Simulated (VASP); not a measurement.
Write the native input for VASP 6.6.1 that does the following.

* Task: single point
* Functional: PBE
* Dispersion: D3(BJ)
* Potentials or basis: VASP PAW PBE potentials, release 64 (Ga_d, N, O, H)
* Cutoff: 520 eV
* k mesh: 1 × 1 × 1
* Occupations: gaussian, width 0.03 eV
* Spin: no spin polarisation
* Dipole correction: no
* Further INCAR settings: LREAL = Auto; ALGO = Normal; EDIFF = 1e-06; NBANDS = 251; NELMDL = -8

The structure of Ga24H2N24O lies in POSCAR:

```
Ga24H2N24O
1.0
    9.5670000000      0.0000000000      0.0000000000
    0.0000000000     10.3700000000      0.0000000000
    0.0000000000      0.0000000000     19.1823400000
Ga N O H
24 24 1 2
Direct
    0.1666669802      0.0000000000      0.1303279996
    0.0000000000      0.2500000000      0.1783190163
   -0.0000941779      0.0040259402      0.2817351793
    0.1670248772      0.2684752170      0.3114103910
    0.1666669802      0.5000000000      0.1303279996
    0.0000000000      0.7500000000      0.1783190163
    0.0001265810      0.5046850530      0.2819931771
    0.1674472666      0.7692724204      0.3099960172
    0.5000000000      0.0000000000      0.1303279996
    0.3333330198      0.2500000000      0.1783190163
    0.3361793666      0.0030608486      0.2824271179
    0.5000825755      0.2715702025      0.3140225332
    0.5000000000      0.5000000000      0.1303279996
    0.3333330198      0.7500000000      0.1783190163
    0.3307489286      0.5066729026      0.2787248063
    0.5006034285      0.7615270974      0.3218069850
    0.8333330198      0.0000000000      0.1303279996
    0.6666669802      0.2500000000      0.1783190163
    0.6638116442      0.0029639344      0.2825457687
    0.8330561304      0.2681972999      0.3113265118
    0.8333330198      0.5000000000      0.1303279996
    0.6666669802      0.7500000000      0.1783190163
    0.6694914811      0.5066182257      0.2788657692
    0.8318825128      0.7688511090      0.3106564684
    0.1666669802      0.1885000000      0.1303279996
    0.0000000000      0.4385000000      0.1783190163
    0.0001453956      0.1900205400      0.2809816216
    0.1676224522      0.4434945034      0.3225571541
    0.1666669802      0.6885000000      0.1303279996
    0.0000000000      0.9385000000      0.1783190163
   -0.0002783527      0.6902438766      0.2809371015
    0.1671586704      0.9440138862      0.3223096869
    0.5000000000      0.1885000000      0.1303279996
    0.3333330198      0.4385000000      0.1783190163
    0.3355016202      0.1911686596      0.2818997578
    0.4998710149      0.4497783028      0.3253647887
    0.5000000000      0.6885000000      0.1303279996
    0.3333330198      0.9385000000      0.1783190163
    0.3338476011      0.6915582449      0.2790356651
    0.4998616076      0.9405896818      0.3245085323
    0.8333330198      0.1885000000      0.1303279996
    0.6666669802      0.4385000000      0.1783190163
    0.6644829100      0.1910274831      0.2818738486
    0.8327366991      0.4430735776      0.3221060100
    0.8333330198      0.6885000000      0.1303279996
    0.6666669802      0.9385000000      0.1783190163
    0.6661102749      0.6914009643      0.2786880016
    0.8328469740      0.9438577628      0.3222522904
    0.5108015052      0.6453752170      0.4073443073
    0.5017435978      0.5490904532      0.3809316799
    0.4356153444      0.6556470588      0.4409361944
```

One way to write it, as run:

INCAR

```
SYSTEM = Ga24H2N24O
  PREC = Accurate
  ENCUT = 520
  EDIFF = 1E-6
  ISMEAR = 0
  SIGMA = 0.03
  LREAL = Auto
  LASPH = .TRUE.
  NELM = 120
  ALGO = Normal
  ISIF = 2
  LWAVE = .FALSE.
  LCHARG = .FALSE.
  GGA = PE
  IVDW = 12
  NBANDS = 251
  GGA_COMPAT = .FALSE.
  NELMDL = -8
```

KPOINTS

```
Automatic mesh
0
G
  1 1 1
  0 0 0
```

Potentials or basis: VASP PAW PBE potentials, release 64 (Ga_d, N, O, H).

Run with:

```console
$ cat potpaw_PBE.64/Ga_d/POTCAR potpaw_PBE.64/N/POTCAR potpaw_PBE.64/O/POTCAR potpaw_PBE.64/H/POTCAR > POTCAR
$ mpirun -np 1 vasp_gam > vasp.out
```

Results of the run:

```
Largest force              : 2.480 eV/Å
Band gap on the k mesh     : 0.74 eV
Dispersion energy per atom : -0.154 eV
```

Caveat: the k points lie up to 0.66 Å⁻¹ apart; there is no dipole correction, which matters where the two faces differ; semilocal functionals underestimate gaps, and a narrow one can read as zero.

It took 23 min on 1 thread of Intel(R) Xeon(R) Platinum 8375C CPU @ 2.90GHz (Ice Lake), on a shared host, peak memory 1.6 GiB.
